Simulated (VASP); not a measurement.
# ZrH (Pm-3m) in VASP: a series of runs

Runs on ZrH. Level: PBE. Tasks: relaxation of cell and atoms, single point.

Program: VASP 6.6.1. These are calculated values, not measurements. Logs are shortened: lines on timing, memory, paths and dates and some standing lists are left out, and cuts for length are marked.

## (1) The cell of the first run

It takes space group Pm-3m (No. 221, cubic). The conventional cell has a = 3.028 Å, b = 3.028 Å, c = 3.028 Å, α = 90.00°, β = 90.00°, γ = 90.00°. Zr (site symmetry m-3m) has 8 H at 2.62 Å and 6 Zr at 3.03 Å within 3.5 Å. H (site symmetry m-3m) has 8 Zr at 2.62 Å and 6 H at 3.03 Å within 3.5 Å.

The cell was generated, and may not be a known phase.

## (2) Relaxation of cell and atoms, PBE

Input file INCAR:

```
  PREC = Accurate
  ENCUT = 500
  EDIFF = 1E-7
  ISMEAR = 0
  SIGMA = 0.1
  LREAL = False
  LASPH = True
  NELM = 120
  ALGO = Normal
  ISIF = 3
  LWAVE = False
  LCHARG = False
  GGA = PE
  IBRION = 2
  NSW = 90
  EDIFFG = -0.04
  GGA_COMPAT = False
  NELMIN = 4
```

Input file KPOINTS:

```
Automatic mesh
0
Gamma
  6 6 6
```

Input file POSCAR:

```
ZrH
1.0
    3.0280231400      0.0000000000      0.0000000000
    0.0000000000      3.0280231400      0.0000000000
    0.0000000000      0.0000000000      3.0280231400
Zr H
1 1
Direct
    0.0000000000      0.0000000000      0.0000000000
    0.5000000000      0.5000000000      0.5000000000
```

Potentials or basis: VASP PAW PBE potentials, release 64 (Zr_sv, H).

Started as:

```
cat potpaw_PBE.64/Zr_sv/POTCAR potpaw_PBE.64/H/POTCAR > POTCAR
mpirun -np 1 vasp_std > vasp.out
```

OUTCAR:

```text
PREC = Accurate
   ENCUT = 500
   EDIFF = 1E-7
   ISMEAR = 0
   LREAL = False
   LASPH = True
   NELM = 120
   ISIF = 3
   GGA = PE
   IBRION = 2
   NSW = 90
   EDIFFG = -0.04
   NELMIN = 4

 ion  position               nearest neighbor table
   1  0.000  0.000  0.000-
   2  0.500  0.500  0.500-

  LATTYP: Found a simple cubic cell.
 ALAT       =     3.0280231400

  Lattice vectors:

 A1 = (   3.0280231400,   0.0000000000,   0.0000000000)
 A2 = (   0.0000000000,   3.0280231400,   0.0000000000)
 A3 = (   0.0000000000,   0.0000000000,   3.0280231400)

Analysis of symmetry for initial positions (statically):
=====================================================================
 Subroutine PRICEL returns:
 Original cell was already a primitive cell.

 Routine SETGRP: Setting up the symmetry group for a
 simple cubic supercell.

 Subroutine GETGRP returns: Found 48 space group operations
 (whereof 48 operations were pure point group operations)
 out of a pool of 48 trial point group operations.

The static configuration has the point symmetry O_h .

Analysis of symmetry for dynamics (positions and initial velocities):
=====================================================================
 Subroutine PRICEL returns:
 Original cell was already a primitive cell.

 Routine SETGRP: Setting up the symmetry group for a
 simple cubic supercell.

 Subroutine GETGRP returns: Found 48 space group operations
 (whereof 48 operations were pure point group operations)
 out of a pool of 48 trial point group operations.

The dynamic configuration has the point symmetry O_h .

 Subroutine INISYM returns: Found 48 space group operations
 (whereof 48 operations are pure point group operations),
 and found     1 'primitive' translations

----------------------------------------------------------------------------------------

                                     Primitive cell

  volume of cell :      27.7637

  direct lattice vectors                    reciprocal lattice vectors
     3.028023140  0.000000000  0.000000000     0.330248467  0.000000000  0.000000000
     0.000000000  3.028023140  0.000000000     0.000000000  0.330248467  0.000000000
     0.000000000  0.000000000  3.028023140     0.000000000  0.000000000  0.330248467

  length of vectors
     3.028023140  3.028023140  3.028023140     0.330248467  0.330248467  0.330248467

  position of ions in fractional coordinates (direct lattice)
     0.000000000  0.000000000  0.000000000
[... 66 lines left out ...]
   ICHARG =      2    charge: 1-file 2-atom 10-const
   ISPIN  =      1    spin polarized calculation?
   LNONCOLLINEAR =      F non collinear calculations
   LSORBIT =      F    spin-orbit coupling
   LASPH  =      T    aspherical Exc in radial PAW
   ENCUT  =  500.0 eV  36.75 Ry    6.06 a.u.   5.52  5.52  5.52*2*pi/ulx,y,z
   NELM   =    120;   NELMIN=  4; NELMDL= -5     # of ELM steps
   EDIFF  = 0.1E-06   stopping-criterion for ELM
   LREAL  =      F    real-space projection
   EDIFFG = -.4E-01   stopping-criterion for IOM
   NSW    =     90    number of steps for IOM
   IBRION =      2    ionic relax: 0-MD 1-quasi-New 2-CG
   NFREE  =      1    steps in history (QN), initial steepest desc. (CG)
   ISIF   =      3    stress and relaxation
   ISYM   =      2    0-nonsym 1-usesym 2-fastsym
   POTIM  = 0.5000    time-step for ionic-motion
   TEBEG  =    0.0;   TEEND  =   0.0 temperature during run
   PSTRESS=    0.0 pullay stress
   NELECT =      13.0000    total number of electrons
   NUPDOWN=      -1.0000    fix difference up-down
   EMIN   =  10.00;   EMAX   =-10.00  energy-range for DOS
   EFERMI =   0.00;   METHOD = LEGACY
   ISMEAR =     0;   SIGMA  =   0.10  broadening in eV -4-tet -1-fermi 0-gaus
   EFERMI_NEDOS =   21; number of points for ismear=-14 and -15
   IALGO  =     38    algorithm
   IMIX   =      4    mixing-type and parameters
     AMIX     =   0.40;   BMIX     =  1.00
     AMIX_MAG =   1.60;   BMIX_MAG =  1.00
  volume/ion in A,a.u.               =      13.88        93.68
  Fermi-wavevector in a.u.,A,eV,Ry     =   1.271247  2.402309 21.987968  1.616070
  Thomas-Fermi vector in A             =   2.404191
   LORBIT       =      0    0 simple, 1 ext, 2 COOP (PROOUT), +10 PAW based schemes
   GGA     = PE    functional components
   LHFCALC =     F    Hartree Fock is set to
   AEXX    =    0.0000 exact exchange contribution
   IVDW    =     0    specifies the selected vdW correction
   LEPSILON=     F    determine dielectric tensor
   LRPA    =     F    only Hartree local field effects (RPA)
 conjugate gradient relaxation of ions
 non-spin polarized calculation
 Gauss-broadening in eV      SIGMA  =   0.10
  energy-cutoff  :      500.00
  volume of cell :       27.76
 maximum number of plane-waves:       739
 NGX is ok and might be reduce to    24
   NGX = 11   NGY = 11   NGZ = 11

--------------------------------------- Ionic step        1  -------------------------------------------

 number of electron      12.9999999 magnetization

 Free energy of the ion-electron system (eV)
  ---------------------------------------------------
  ext. energy  EPLUGINS =         0.00000000
  ---------------------------------------------------
  free energy    TOTEN  =       -11.31834879 eV

  energy without entropy =      -11.30957115  energy(sigma->0) =      -11.31395997

------------------------ aborting loop because EDIFF is reached ----------------------------------------

  FORCE on cell =-STRESS in cart. coord.  units (eV):
  Direction    XX          YY          ZZ          XY          YZ          ZX
  --------------------------------------------------------------------------------------
  -------------------------------------------------------------------------------------
  Total       -1.2623023     -1.2623023     -1.2623023     -0.0000000      0.0000000     -0.0000000
  in kB      -72.8444382    -72.8444382    -72.8444382     -0.0000000      0.0000000     -0.0000000
  external PRESSURE =     -72.8444382 kB  Pullay stress =       0.0000000 kB
[... 59 lines left out ...]
--------------------------------------- Ionic step        3  -------------------------------------------

 number of electron      13.0000001 magnetization

 Free energy of the ion-electron system (eV)
  ---------------------------------------------------
  ext. energy  EPLUGINS =         0.00000000
  ---------------------------------------------------
  free energy    TOTEN  =       -11.37363890 eV

  energy without entropy =      -11.36425364  energy(sigma->0) =      -11.36894627

 E-fermi :   8.5341     XC(G=0): -11.1526

 val. band max:        8.4820214361   @ k =   0.5000   0.3333   0.1667
 cond. band min:       8.7866710630   @ k =   0.5000   0.3333   0.1667
 fundamental gap:      0.3046496270
 Fermi energy:         8.5341146931

 k-point     1 :       0.0000    0.0000    0.0000
  band No.  band energies     occupation
      1     -40.0408      2.00000
      2     -17.5356      2.00000
      3     -17.5356      2.00000
      4     -17.5356      2.00000
      5       0.4463      2.00000
      6       6.8301      2.00000
      7       6.8301      2.00000
      8      13.8747      0.00000
      9      13.8747      0.00000
     10      13.8747      0.00000
[... 274 lines left out ...]
  FREE ENERGIE OF THE ION-ELECTRON SYSTEM (eV)
  ---------------------------------------------------
  free  energy   TOTEN  =       -11.3736389026 eV

  energy  without entropy=      -11.3642536413  energy(sigma->0) =      -11.36894627

 reached required accuracy - stopping structural energy minimisation
```

OSZICAR:

```text
N       E                     dE             d eps       ncg     rms          rms(c)
DAV:   1     0.864679470510E+02    0.86468E+02   -0.69036E+03   400   0.119E+03
DAV:   2    -0.775207574113E+01   -0.94220E+02   -0.91690E+02   424   0.302E+02
DAV:   3    -0.116584862318E+02   -0.39064E+01   -0.37768E+01   666   0.527E+01
[... 28 lines left out ...]
DAV:   3    -0.113734179906E+02    0.62956E-03   -0.63177E-03   546   0.685E-01    0.135E-01
DAV:   4    -0.113735303547E+02   -0.11236E-03   -0.18779E-04   544   0.130E-01    0.634E-02
DAV:   5    -0.113736276045E+02   -0.97250E-04   -0.17234E-04   494   0.895E-02    0.316E-02
DAV:   6    -0.113736390019E+02   -0.11397E-04   -0.22893E-05   642   0.397E-02    0.510E-03
DAV:   7    -0.113736389026E+02    0.99281E-07   -0.31521E-07   376   0.569E-03
   3 F= -.11373639E+02 E0= -.11368946E+02  d E =-.552901E-01
```

CONTCAR:

```text
ZrH
   1.00000000000000
     2.9427913960460406   -0.0000000000000000   -0.0000000000000000
    -0.0000000000000000    2.9427913960460406    0.0000000000000000
    -0.0000000000000000    0.0000000000000000    2.9427913960460406
  Zr              H
     1     1
Direct
     0.0000000000000000    0.0000000000000000    0.0000000000000000
     0.5000000000000000    0.5000000000000000    0.5000000000000000

  0.00000000E+00  0.00000000E+00  0.00000000E+00
  0.00000000E+00  0.00000000E+00  0.00000000E+00
```

Run time: 22 s. Hardware: 1 thread of Intel Xeon 8481C, shared host; peak memory 0.14 GiB.

What came out:

```
Free energy                           : -11.3736 eV
Relaxed volume                        : 12.74 Å³/atom
Relaxed cell                          : a = 2.943 Å, b = 2.943 Å, c = 2.943 Å, α = 90.00°, β = 90.00°, γ = 90.00°
Space group after relaxing (to 0.1 Å) : Pm-3m (No. 221)
Energy gained by relaxing             : 27.6 meV/atom
Ionic steps                           : 3
Pressure after relaxing               : 0.0 GPa
Band gap on the k mesh                : zero (an odd number of electrons rules out a gap without spin polarisation)
```

Step by step:
```csv
step,energy change (eV),largest force (eV/Å),pressure (GPa),volume (Å³)
1,0.0000,0.0000,-7.28,27.76
2,-0.0549,0.0000,0.73,25.30
3,-0.0553,0.0000,0.02,25.48
```

Final structure:
```cif
data_structure
_symmetry_space_group_name_H-M 'P 1'
_symmetry_Int_Tables_number 1
_cell_length_a 2.9428
_cell_length_b 2.9428
_cell_length_c 2.9428
_cell_angle_alpha 90.000
_cell_angle_beta 90.000
_cell_angle_gamma 90.000
_cell_volume 25.48
loop_
_atom_site_label
_atom_site_type_symbol
_atom_site_fract_x
_atom_site_fract_y
_atom_site_fract_z
_atom_site_occupancy
Zr1 Zr 0.00000 0.00000 0.00000 1
H1 H 0.50000 0.50000 0.50000 1
```

Caveat: an odd number of electrons without spin polarisation forces a metal; a magnetic or distorted state may lie lower.

## (3) Single point, PBE

This run uses another cell than the first one, of 12.44 Å³/atom.

Input file INCAR:

```
SYSTEM = ZrH
ALGO = Normal
EDIFF = 1E-6
ENCUT = 500
GGA = PE
GGA_COMPAT = .False.
ISIF = 2
ISMEAR = 0
LASPH = .True.
LCHARG = .False.
LREAL = .False.
LWAVE = .False.
NBANDS = 14
NELM = 120
PREC = Accurate
SIGMA = 0.1
```

Input file KPOINTS:

```
k-points
0
Gamma
  18 18 18
  0 0 0
```

Input file POSCAR:

```
ZrH
1.0
    2.9194091848      0.0000000000      0.0000000000
    0.0000000000      2.9194091848      0.0000000000
    0.0000000000      0.0000000000      2.9194091848
Zr H
1 1
Direct
    0.0000000000      0.0000000000      0.0000000000
    0.5000000000      0.5000000000      0.5000000000
```

Potentials or basis: VASP PAW PBE potentials, release 64 (Zr_sv, H).

Started as:

```
cat potpaw_PBE.64/Zr_sv/POTCAR potpaw_PBE.64/H/POTCAR > POTCAR
mpirun -np 1 vasp_std > vasp.out
```

OUTCAR:

```text
SYSTEM = ZrH
   EDIFF = 1E-6
   ENCUT = 500
   GGA = PE
   ISIF = 2
   ISMEAR = 0
   LASPH = .True.
   LREAL = .False.
   NELM = 120
   PREC = Accurate

 ion  position               nearest neighbor table
   1  0.000  0.000  0.000-
   2  0.500  0.500  0.500-

  LATTYP: Found a simple cubic cell.
 ALAT       =     2.9194091848

  Lattice vectors:

 A1 = (   2.9194091848,   0.0000000000,   0.0000000000)
[... 592 lines left out ...]

 [... further k-points ...]

------------------------ aborting loop because EDIFF is reached ----------------------------------------

  FORCE on cell =-STRESS in cart. coord.  units (eV):
  Direction    XX          YY          ZZ          XY          YZ          ZX
  --------------------------------------------------------------------------------------
  -------------------------------------------------------------------------------------
  Total        0.0006636      0.0006636      0.0006636     -0.0000000     -0.0000000     -0.0000000
  in kB        0.0427309      0.0427309      0.0427309     -0.0000000     -0.0000000     -0.0000000
  external PRESSURE =       0.0427309 kB  Pullay stress =       0.0000000 kB

 VOLUME and BASIS-vectors are now :
 -----------------------------------------------------------------------------
  energy-cutoff  :      500.00
  volume of cell :       24.88
      direct lattice vectors                 reciprocal lattice vectors
     2.919409185  0.000000000  0.000000000     0.342535060  0.000000000  0.000000000
     0.000000000  2.919409185  0.000000000     0.000000000  0.342535060  0.000000000
     0.000000000  0.000000000  2.919409185     0.000000000  0.000000000  0.342535060

 POSITION                                       TOTAL-FORCE (eV/Angst)
 -----------------------------------------------------------------------------------
      0.00000      0.00000      0.00000         0.000000      0.000000      0.000000
      1.45970      1.45970      1.45970         0.000000      0.000000      0.000000
 -----------------------------------------------------------------------------------
    total drift:                               -0.000000      0.000000      0.000000

  FREE ENERGIE OF THE ION-ELECTRON SYSTEM (eV)
  ---------------------------------------------------
  free  energy   TOTEN  =       -11.4241688878 eV

  energy  without entropy=      -11.4193043037  energy(sigma->0) =      -11.42173660
```

OSZICAR:

```text
N       E                     dE             d eps       ncg     rms          rms(c)
DAV:   1     0.857359808412E+02    0.85736E+02   -0.68106E+03  6168   0.864E+02
DAV:   2    -0.885380856326E+01   -0.94590E+02   -0.90608E+02  7492   0.250E+02
DAV:   3    -0.117910063171E+02   -0.29372E+01   -0.28821E+01  9192   0.370E+01
DAV:   4    -0.118390409952E+02   -0.48035E-01   -0.48021E-01  7326   0.441E+00
DAV:   5    -0.118401126879E+02   -0.10717E-02   -0.10717E-02  8932   0.465E-01    0.120E+01
DAV:   6    -0.114370929712E+02    0.40302E+00   -0.50118E-01  6948   0.563E+00    0.513E+00
DAV:   7    -0.114185525402E+02    0.18540E-01   -0.13433E-01  8002   0.272E+00    0.127E+00
DAV:   8    -0.114242758606E+02   -0.57233E-02   -0.15326E-02  6984   0.113E+00    0.710E-02
DAV:   9    -0.114241905178E+02    0.85343E-04   -0.47332E-04  7902   0.168E-01    0.587E-02
DAV:  10    -0.114241712024E+02    0.19315E-04   -0.57933E-05  7068   0.760E-02    0.181E-02
DAV:  11    -0.114241693445E+02    0.18579E-05   -0.34749E-06  7560   0.170E-02    0.561E-03
DAV:  12    -0.114241688878E+02    0.45669E-06   -0.47827E-07  3932   0.694E-03
   1 F= -.11424169E+02 E0= -.11421737E+02  d E =-.486458E-02
```

stdout:

```text
POSCAR found type information on POSCAR ZrH
 POSCAR found :  2 types and       2 ions
 scaLAPACK will be used
 LDA part: xc-table for (Slater+PW92), standard interpolation
 POSCAR, INCAR and KPOINTS ok, starting setup
 FFT: planning ... GRIDC
 FFT: planning ... GRID_SOFT
 FFT: planning ... GRID
 WAVECAR not read
 entering main loop
```

It took 42 s on 1 thread of Intel Xeon 8481C, shared host; peak memory 0.19 GiB.

What came out:

- Free energy: -11.4242 eV
- Pressure: 0.0 GPa
- Band gap on the k mesh: zero (an odd number of electrons rules out a gap without spin polarisation)

Caveat: an odd number of electrons without spin polarisation forces a metal; a magnetic or distorted state may lie lower.

The gap in the log of VASP goes by the Fermi energy; the results here count the filled bands.